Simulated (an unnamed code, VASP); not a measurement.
# Re: VASP beside the unnamed code

```
Re
1.0
     2.73649    0.00000    0.00000
    -1.36824    2.36987    0.00000
     0.00000    0.00000    2.43964
Re
1
Cartesian
  0.0000 0.0000 0.0000
```

Alike in both runs: functional PBEsol; k mesh 24 × 24 × 22; occupations gaussian, width 0.1 eV; no spin polarisation.

The unnamed code relaxed the structure, and its values are those at the end. VASP's run is a single point on that final structure, the one shown.

|  | VASP | unnamed code |
| --- | --- | --- |
| version | VASP 6.6.1 | unnamed code |
| potentials or method | VASP PAW PBE potentials, release 64 (Re) | scalar-relativistic, plane waves, PAW |
| plane-wave cutoff (eV) | 520 | 420 |
| valence electrons in the cell | 7 | 15 |

```csv
,VASP,unnamed code,unnamed code less VASP
gap on the k mesh at the Fermi level (eV),none,none,-
pressure (GPa),-0.6,0.0,+0.59
```

VASP's potentials were made for PBE, not for PBEsol. A gap of «none» marks a metal or a gap that the smearing closes. With one functional, cell and mesh, what is left measures potentials, basis and numerics. VASP's potentials hold 7 valence electrons a cell and the unnamed code's 15, so a difference there can come from the potentials and not from the codes.

Neither program's run includes spin-orbit coupling.
